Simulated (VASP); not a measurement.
# Bi (P6_3/mmc) in VASP: notebook, part 2 of 2

VASP 6.6.1. The steps go on from the part before.

### Step 3. Relaxation of shape and atoms at fixed volume, PBEsol (32.26 Å³/atom)

This run uses another cell than the first one, of 32.26 Å³/atom.

Contents of INCAR:

```
SYSTEM = Bi
ALGO = Fast
EDIFF = 1E-6
EDIFFG = -0.01
ENCUT = 600
GGA = PS
IBRION = 2
ISIF = 4
ISMEAR = 0
LASPH = .True.
LCHARG = .False.
LREAL = .False.
LWAVE = .False.
NELM = 100
NSW = 50
PREC = Accurate
SIGMA = 0.1
```

Contents of KPOINTS:

```
k-points
0
Gamma
  12 12 10
  0 0 0
```

Contents of POSCAR:

```
Bi
1.0
    4.2244059058      0.0000000000      0.0000000000
   -2.1122029529      3.6584428304      0.0000000000
    0.0000000000      0.0000000000      4.1746197247
Bi
2
Direct
    0.3333333333      0.6666666667      0.2500000000
    0.6666666667      0.3333333333      0.7500000000
```

Potentials or basis: VASP PAW PBE potentials, release 64 (Bi_d).

Started as:

```bash
$ cat potpaw_PBE.64/Bi_d/POTCAR > POTCAR
$ mpirun -np 1 vasp_std > vasp.out
```

OUTCAR:

```text
SYSTEM = Bi
   EDIFF = 1E-6
   EDIFFG = -0.01
   ENCUT = 600
   GGA = PS
   IBRION = 2
   ISIF = 4
   ISMEAR = 0
   LASPH = .True.
   LREAL = .False.
   NELM = 100
   NSW = 50
   PREC = Accurate

 ion  position               nearest neighbor table
   1  0.333  0.667  0.250-   2 3.21   2 3.21   2 3.21   2 3.21   2 3.21   2 3.21
   2  0.667  0.333  0.750-   1 3.21   1 3.21   1 3.21   1 3.21   1 3.21   1 3.21

  LATTYP: Found a hexagonal cell.
 ALAT       =     4.2244059058
 C/A-ratio  =     0.9882146313

  Lattice vectors:

 A1 = (   4.2244059058,   0.0000000000,   0.0000000000)
 A2 = (  -2.1122029529,   3.6584428304,   0.0000000000)
 A3 = (   0.0000000000,   0.0000000000,   4.1746197247)

Analysis of symmetry for initial positions (statically):
=====================================================================
 Subroutine PRICEL returns:
 Original cell was already a primitive cell.

 Routine SETGRP: Setting up the symmetry group for a
 hexagonal supercell.

 Subroutine GETGRP returns: Found 24 space group operations
 (whereof 12 operations were pure point group operations)
 out of a pool of 24 trial point group operations.

The static configuration has the point symmetry D_3d.
 The point group associated with its full space group is D_6h.

Analysis of symmetry for dynamics (positions and initial velocities):
=====================================================================
 Subroutine PRICEL returns:
 Original cell was already a primitive cell.

 Routine SETGRP: Setting up the symmetry group for a
 hexagonal supercell.

 Subroutine GETGRP returns: Found 24 space group operations
 (whereof 12 operations were pure point group operations)
 out of a pool of 24 trial point group operations.

The dynamic configuration has the point symmetry D_3d.
 The point group associated with its full space group is D_6h.

 Subroutine INISYM returns: Found 24 space group operations
 (whereof 12 operations are pure point group operations),
 and found     1 'primitive' translations

----------------------------------------------------------------------------------------

                                     Primitive cell

  volume of cell :      64.5177

  direct lattice vectors                    reciprocal lattice vectors
     4.224405906  0.000000000  0.000000000     0.236719677  0.136670169  0.000000000
    -2.112202953  3.658442830  0.000000000     0.000000000  0.273340338  0.000000000
     0.000000000  0.000000000  4.174619725     0.000000000  0.000000000  0.239542777

  length of vectors
     4.224405906  4.224405906  4.174619725     0.273340338  0.273340338  0.239542777

  position of ions in fractional coordinates (direct lattice)
     0.333333333  0.666666667  0.250000000
     0.666666667  0.333333333  0.750000000

  ion indices of the primitive-cell ions
   primitive index   ion index
                 1           1
                 2           2

----------------------------------------------------------------------------------------

 KPOINTS: k-points

Automatic generation of k-mesh.
[... 23 lines left out ...]
  0.000000  0.000000  0.000000      1.000000
  0.083333  0.000000  0.000000      6.000000
  0.166667  0.000000  0.000000      6.000000
  0.250000  0.000000  0.000000      6.000000
  0.333333  0.000000  0.000000      6.000000
  0.416667  0.000000  0.000000      6.000000
[... 16 lines left out ...]
  0.250000  0.000000  0.100000     12.000000
  0.333333  0.000000  0.100000     12.000000
 [... further k-points ...]
   k-points           NKPTS =    114   k-points in BZ     NKDIM =    114   number of bands    NBANDS=     19
   number of dos      NEDOS =    301   number of ions     NIONS =      2
   total plane-waves  NPLWV =  46656
   dimension x,y,z NGX =    36 NGY =   36 NGZ =   36
   dimension x,y,z NGXF=    72 NGYF=   72 NGZF=   72
   ions per type =               2
   NGX,Y,Z   is equivalent  to a cutoff of  14.17, 14.17, 14.34 a.u.
   NGXF,Y,Z  is equivalent  to a cutoff of  28.33, 28.33, 28.67 a.u.
 SYSTEM =  Bi
   PREC   = accura    normal or accurate (medium, high low for compatibility)
   ISTART =      0    job   : 0-new  1-cont  2-samecut
   ICHARG =      2    charge: 1-file 2-atom 10-const
   ISPIN  =      1    spin polarized calculation?
   LNONCOLLINEAR =      F non collinear calculations
   LSORBIT =      F    spin-orbit coupling
   LASPH  =      T    aspherical Exc in radial PAW
   ENCUT  =  600.0 eV  44.10 Ry    6.64 a.u.   8.44  8.44  8.34*2*pi/ulx,y,z
   NELM   =    100;   NELMIN=  2; NELMDL= -5     # of ELM steps
   EDIFF  = 0.1E-05   stopping-criterion for ELM
   LREAL  =      F    real-space projection
   EDIFFG = -.1E-01   stopping-criterion for IOM
   NSW    =     50    number of steps for IOM
   IBRION =      2    ionic relax: 0-MD 1-quasi-New 2-CG
   NFREE  =      1    steps in history (QN), initial steepest desc. (CG)
   ISIF   =      4    stress and relaxation
   ISYM   =      2    0-nonsym 1-usesym 2-fastsym
   POTIM  = 0.5000    time-step for ionic-motion
   TEBEG  =    0.0;   TEEND  =   0.0 temperature during run
   PSTRESS=    0.0 pullay stress
   NELECT =      30.0000    total number of electrons
   NUPDOWN=      -1.0000    fix difference up-down
   EMIN   =  10.00;   EMAX   =-10.00  energy-range for DOS
   EFERMI =   0.00;   METHOD = LEGACY
   ISMEAR =     0;   SIGMA  =   0.10  broadening in eV -4-tet -1-fermi 0-gaus
   EFERMI_NEDOS =   21; number of points for ismear=-14 and -15
   IALGO  =     68    algorithm
   IMIX   =      4    mixing-type and parameters
     AMIX     =   0.40;   BMIX     =  1.00
     AMIX_MAG =   1.60;   BMIX_MAG =  1.00
  volume/ion in A,a.u.               =      32.26       217.69
  Fermi-wavevector in a.u.,A,eV,Ry     =   1.268301  2.396741 21.886158  1.608587
  Thomas-Fermi vector in A             =   2.401403
   LORBIT       =      0    0 simple, 1 ext, 2 COOP (PROOUT), +10 PAW based schemes
   GGA     = PS    functional components
   LHFCALC =     F    Hartree Fock is set to
   AEXX    =    0.0000 exact exchange contribution
   IVDW    =     0    specifies the selected vdW correction
   LEPSILON=     F    determine dielectric tensor
   LRPA    =     F    only Hartree local field effects (RPA)
 conjugate gradient relaxation of ions
 non-spin polarized calculation
 RMM-DIIS sequential band-by-band and
 Gauss-broadening in eV      SIGMA  =   0.10
  energy-cutoff  :      600.00
  volume of cell :       64.52
 maximum number of plane-waves:      2181
 NGX is ok and might be reduce to    36

--------------------------------------- Ionic step        1  -------------------------------------------

 number of electron      30.0000003 magnetization

 Free energy of the ion-electron system (eV)
  ---------------------------------------------------
  ext. energy  EPLUGINS =         0.00000000
  ---------------------------------------------------
  free energy    TOTEN  =        -8.40812338 eV

  energy without entropy =       -8.40314799  energy(sigma->0) =       -8.40563568

------------------------ aborting loop because EDIFF is reached ----------------------------------------

  FORCE on cell =-STRESS in cart. coord.  units (eV):
  Direction    XX          YY          ZZ          XY          YZ          ZX
  --------------------------------------------------------------------------------------
  -------------------------------------------------------------------------------------
  Total        0.6124271      0.6124271      0.8576382      0.0000000     -0.0000000      0.0000000
  in kB       15.2084927     15.2084927     21.2978561      0.0000000     -0.0000000      0.0000000
  external PRESSURE =      17.2382805 kB  Pullay stress =       0.0000000 kB
[... 59 lines left out ...]
--------------------------------------- Ionic step        3  -------------------------------------------

 number of electron      30.0000002 magnetization

 Free energy of the ion-electron system (eV)
  ---------------------------------------------------
  ext. energy  EPLUGINS =         0.00000000
  ---------------------------------------------------
  free energy    TOTEN  =        -8.40925176 eV

  energy without entropy =       -8.40359937  energy(sigma->0) =       -8.40642556

 E-fermi :   7.2374     XC(G=0): -10.1499

 val. band max:        7.2115980854   @ k =   0.2500   0.2500   0.1000
 cond. band min:       7.2432993421   @ k =   0.1667   0.0000   0.4000
 fundamental gap:      0.0317012568
 Fermi energy:         7.2373979354

 k-point     1 :       0.0000    0.0000    0.0000
  band No.  band energies     occupation
      1     -15.6646      2.00000
      2     -15.6646      2.00000
      3     -15.6384      2.00000
      4     -15.5217      2.00000
      5     -15.5217      2.00000
      6     -15.5160      2.00000
[... 505 lines left out ...]
      6     -15.4881      2.00000
[... 11 lines left out ...]
     18      11.3192      0.00000
     19      12.4476      0.00000

 [... further k-points ...]
[... 5 lines left out ...]
  --------------------------------------------------------------------------------------
  -------------------------------------------------------------------------------------
  Total        0.6152248      0.6152248      0.6451775      0.0000000      0.0000000     -0.0000000
  in kB       15.2779680     15.2779680     16.0217883      0.0000000      0.0000000     -0.0000000
  external PRESSURE =      15.5259081 kB  Pullay stress =       0.0000000 kB
[... 17 lines left out ...]
  FREE ENERGIE OF THE ION-ELECTRON SYSTEM (eV)
  ---------------------------------------------------
  free  energy   TOTEN  =        -8.4092517582 eV

  energy  without entropy=       -8.4035993698  energy(sigma->0) =       -8.40642556

 reached required accuracy - stopping structural energy minimisation
```

Wall time 10 min (1 thread of Intel Xeon 8259CL, shared host); peak memory 0.31 GiB.

What came out:

```yaml
Free_energy: -8.4093 eV
Energy_gained_by_relaxing: 0.6 meV/atom
Ionic_steps: 3
Pressure_after_relaxing: 1.6 GPa
Band_gap_on_the_k_mesh: zero (bands 15 and 16 overlap by 3.15 eV)
```

Step by step:
```csv
step,energy change (eV),largest force (eV/Å),pressure (GPa),volume (Å³)
1,0.0000,0.0000,1.72,64.52
2,-0.0008,0.0000,1.64,64.52
3,-0.0011,0.0000,1.55,64.52
```

Final structure:
```xyz
2
Lattice="4.2070 0.0000 0.0000 -2.1035 3.6434 0.0000 0.0000 0.0000 4.2092" Properties=species:S:1:pos:R:3 pbc="T T T"
Bi    0.0000    2.4289    1.0523
Bi    2.1035    1.2145    3.1569
```

Levels at points of the mesh, in eV from the Fermi level:
```tsv
k point	band 12	band 13	band 14	band 15	band 16	band 17	band 18	band 19
(0.00, 0.00, 0.00)	-7.69	-2.81	-0.80	-0.80	2.40	2.40	3.62	5.01
(0.50, 0.00, 0.00)	-10.21	-2.60	-2.54	-0.69	1.09	1.48	3.73	4.70
(0.00, 0.00, 0.50)	-11.52	0.45	0.45	1.06	1.06	1.06	1.06	7.17
(0.50, 0.00, 0.50)	-10.47	-4.68	-4.68	-0.03	-0.03	2.13	2.13	9.79
```

Caveat: the PAW data sets were made with another functional, which shifts forces and pressure a little; spin-orbit coupling is left out, which moves the levels of the heavy elements.

### Step 4. Relaxation of cell and atoms, PBEsol

This run uses another cell than the first one, of 33.34 Å³/atom.

Contents of INCAR:

```
SYSTEM = Bi
PREC = Accurate ; ENCUT = 600
EDIFF = 1E-7 ; ISMEAR = 0
SIGMA = 0.1 ; LREAL = .False.
LASPH = .True. ; NELM = 60
ALGO = Fast ; ISIF = 3
LWAVE = .False. ; LCHARG = .False.
GGA = PS ; IBRION = 2
NSW = 100 ; EDIFFG = -0.005
```

Contents of KPOINTS:

```
Automatic mesh
0
Gamma
  12 12 10
  0 0 0
```

Contents of POSCAR:

```
Bi
1.0
    4.2768407957      0.0000000000      0.0000000000
   -2.1384203978      3.7038527770      0.0000000000
    0.0000000000      0.0000000000      4.2090028228
Bi
2
Direct
    0.3333333333      0.6666666667      0.2500000000
    0.6666666667      0.3333333333      0.7500000000
```

Potentials or basis: VASP PAW PBE potentials, release 64 (Bi_d).

Started as:

```bash
$ cat potpaw_PBE.64/Bi_d/POTCAR > POTCAR
$ mpirun -np 1 vasp_std > vasp.out
```

OUTCAR:

```text
SYSTEM = Bi
   PREC = Accurate
   ENCUT = 600
   EDIFF = 1E-7
   ISMEAR = 0
   LREAL = .False.
   LASPH = .True.
   NELM = 60
   ISIF = 3
   GGA = PS
   IBRION = 2
   NSW = 100
   EDIFFG = -0.005

 ion  position               nearest neighbor table
   1  0.333  0.667  0.250-   2 3.24   2 3.24   2 3.24   2 3.24   2 3.24   2 3.24
   2  0.667  0.333  0.750-   1 3.24   1 3.24   1 3.24   1 3.24   1 3.24   1 3.24

  LATTYP: Found a hexagonal cell.
 ALAT       =     4.2768407957
 C/A-ratio  =     0.9841382983

  Lattice vectors:

 A1 = (   4.2768407957,   0.0000000000,   0.0000000000)
 A2 = (  -2.1384203978,   3.7038527770,   0.0000000000)
 A3 = (   0.0000000000,   0.0000000000,   4.2090028228)

Analysis of symmetry for initial positions (statically):
=====================================================================
 Subroutine PRICEL returns:
 Original cell was already a primitive cell.

 Routine SETGRP: Setting up the symmetry group for a
 hexagonal supercell.

 Subroutine GETGRP returns: Found 24 space group operations
 (whereof 12 operations were pure point group operations)
 out of a pool of 24 trial point group operations.

The static configuration has the point symmetry D_3d.
 The point group associated with its full space group is D_6h.

Analysis of symmetry for dynamics (positions and initial velocities):
=====================================================================
[... 147 lines left out ...]
  volume of cell :       66.67
 maximum number of plane-waves:      2284
 NGX is ok and might be reduce to    36

--------------------------------------- Ionic step        1  -------------------------------------------

 number of electron      30.0000005 magnetization

 Free energy of the ion-electron system (eV)
  ---------------------------------------------------
  ext. energy  EPLUGINS =         0.00000000
  ---------------------------------------------------
  free energy    TOTEN  =        -8.41866184 eV

  energy without entropy =       -8.41350367  energy(sigma->0) =       -8.41608275

 E-fermi :   6.8437     XC(G=0):  -9.9902

 val. band max:        6.8416334631   @ k =   0.2500   0.2500   0.1000
 cond. band min:       6.8487222944   @ k =   0.4167  -0.0000   0.5000
 fundamental gap:      0.0070888313
 Fermi energy:         6.8437102192

 k-point     1 :       0.0000    0.0000    0.0000
  band No.  band energies     occupation
      1     -16.0197      2.00000
      2     -16.0197      2.00000
      3     -15.9958      2.00000
      4     -15.8906      2.00000
      5     -15.8906      2.00000
      6     -15.8826      2.00000
[... 662 lines left out ...]
--------------------------------------- Ionic step        5  -------------------------------------------

 number of electron      30.0000007 magnetization

 Free energy of the ion-electron system (eV)
  ---------------------------------------------------
  ext. energy  EPLUGINS =         0.00000000
  ---------------------------------------------------
  free energy    TOTEN  =        -8.41878871 eV

  energy without entropy =       -8.41350514  energy(sigma->0) =       -8.41614693

 E-fermi :   6.8738     XC(G=0): -10.0039

 val. band max:        6.8624274325   @ k =   0.2500   0.2500   0.1000
 cond. band min:       6.8865237224   @ k =   0.4167  -0.0000   0.5000
 fundamental gap:      0.0240962899
 Fermi energy:         6.8737855991

 k-point     1 :       0.0000    0.0000    0.0000
  band No.  band energies     occupation
      1     -15.9916      2.00000
      2     -15.9916      2.00000
      3     -15.9671      2.00000
      4     -15.8615      2.00000
      5     -15.8615      2.00000
      6     -15.8540      2.00000
[... 548 lines left out ...]
  FREE ENERGIE OF THE ION-ELECTRON SYSTEM (eV)
  ---------------------------------------------------
  free  energy   TOTEN  =        -8.4187887145 eV

  energy  without entropy=       -8.4135051380  energy(sigma->0) =       -8.41614693

 reached required accuracy - stopping structural energy minimisation
```

Run time: 16 min. Hardware: 1 thread of Intel Xeon 8259CL, shared host; peak memory 0.32 GiB.

What came out:

* Free energy: -8.4188 eV
* Relaxed volume: 33.25 Å³/atom
* Relaxed cell: a = 4.267 Å, b = 4.267 Å, c = 4.216 Å, α = 90.00°, β = 90.00°, γ = 120.00°
* Space group after relaxing (to 0.1 Å): P6_3/mmc (No. 194)
* Energy gained by relaxing: 0.1 meV/atom
* Ionic steps: 5
* Pressure after relaxing: 0.0 GPa
* Band gap on the k mesh: zero (bands 15 and 16 overlap by 2.96 eV)

The path:
```
step  energy change (eV)  largest force (eV/Å)  pressure (GPa)  volume (Å³)
   1              0.0000                0.0000           -0.09        66.67
   2             -0.0001                0.0000            0.05        66.49
   3             -0.0001                0.0000            0.04        66.50
   4             -0.0001                0.0000            0.01        66.50
   5             -0.0001                0.0000            0.00        66.50
```

Final structure:
```
Bi
1.0
     4.26743    0.00000    0.00000
    -2.13372    3.69570    0.00000
     0.00000    0.00000    4.21639
Bi
2
Cartesian
  0.0000 2.4638 1.0541
  2.1337 1.2319 3.1623
```

Levels at points of the mesh, in eV from the Fermi level:
```csv
k point,band 11,band 12,band 13,band 14,band 15,band 16,band 17,band 18,band 19
"(0.00, 0.00, 0.00)",-13.40,-7.77,-2.61,-0.86,-0.86,2.30,2.30,3.65,4.93
"(0.50, 0.00, 0.00)",-11.73,-10.17,-2.54,-2.51,-0.59,1.15,1.50,3.78,4.59
"(0.00, 0.00, 0.50)",-11.37,-11.37,0.30,0.30,0.98,0.98,0.98,0.98,7.07
"(0.50, 0.00, 0.50)",-10.42,-10.42,-4.53,-4.53,-0.04,-0.04,2.10,2.10,9.60
```

Caveat: the PAW data sets were made with another functional, which shifts forces and pressure a little; spin-orbit coupling is left out, which moves the levels of the heavy elements.

### Step 5. The runs side by side

```csv
task,cell,gap on the mesh (eV),pressure (GPa)
relaxation of shape and atoms at fixed volume,"relaxed from a = 4.163, b = 4.163, c = 4.166 Å, angles 90.0, 90.0, 120.0°, 2 atoms",none,3.3
relaxation of shape and atoms at fixed volume,"relaxed from a = 4.224, b = 4.224, c = 4.175 Å, angles 90.0, 90.0, 120.0°, 2 atoms",none,1.6
relaxation of cell and atoms,"relaxed from a = 4.277, b = 4.277, c = 4.209 Å, angles 90.0, 90.0, 120.0°, 2 atoms",none,0.0
```

Alike in all rows: level PBEsol; potentials or basis VASP PAW PBE potentials, release 64 (Bi_d); no spin polarisation; k mesh 12 × 12 × 10; cutoff (eV) 600; smearing gaussian 0.1 eV.

Caveats: the PAW data sets were made with another functional, which shifts forces and pressure a little; spin-orbit coupling is left out, which moves the levels of the heavy elements.

Absolute energies hang on the potentials; compare differences alone.

The gap in the log of VASP goes by the Fermi energy; the results here count the filled bands.